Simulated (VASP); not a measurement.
## SiRh12: single point with PBE

SiRh12, a slab with vacuum:

```
CELL_PARAMETERS angstrom
5.41659 0.00000 0.00000
0.00000 5.41659 0.00000
0.00000 0.00000 19.17374
ATOMIC_POSITIONS crystal
Rh 0.25000 0.25000 0.20862
Rh 0.25000 0.75000 0.20862
Rh 0.75000 0.25000 0.20862
Rh 0.75000 0.75000 0.20862
Rh 0.00000 0.00000 0.30450
Rh 0.00000 0.50000 0.30450
Rh 0.50000 0.00000 0.30450
Rh 0.50000 0.50000 0.30450
Rh 0.25000 0.25000 0.40022
Rh 0.25000 0.75000 0.40022
Rh 0.75000 0.25000 0.40022
Rh 0.75000 0.75000 0.40022
Si 0.25000 0.41667 0.50173
```

- Program: VASP 6.6.1
- Task: single point
- Functional: PBE
- Potentials or basis: VASP PAW PBE potentials, release 64 (Rh_pv, Si)
- Cutoff: 520 eV
- k mesh: 5 × 5 × 1
- Occupations: gaussian, width 0.1 eV
- Spin: no spin polarisation
- Dipole correction: yes
- Further INCAR settings: ALGO = Normal; EDIFF = 1e-06; NBANDS = 104

The largest force is 1.110 eV/Å and the band gap on the k mesh is zero (bands 92 and 93 overlap by 0.80 eV).

Forces on the atoms (eV/Å):
```
Rh   0.000 -0.013  0.034
Rh   0.000 -0.012 -0.015
Rh   0.000  0.058 -0.068
Rh   0.000 -0.097 -0.205
Rh  -0.124 -0.045 -0.090
Rh  -0.029 -0.002 -0.083
Rh   0.124 -0.045 -0.090
Rh   0.029 -0.002 -0.083
Rh   0.000 -0.476 -0.657
Rh   0.000 -0.497  0.871
Rh   0.000  0.042  0.260
Rh   0.000 -0.017  0.069
Si   0.000  1.108  0.055
```

Levels at points of the mesh, in eV from the Fermi level:
```csv
k point,band 90,band 91,band 92,band 93,band 94,band 95
"(0.00, 0.00, 0.00)",0.33,0.36,0.48,0.53,0.55,0.63
```

Wall time 41 min on 1 thread of Intel(R) Xeon(R) Platinum 8259CL CPU @ 2.50GHz (Skylake/Cascade Lake) (shared host), peak memory 0.7 GiB.
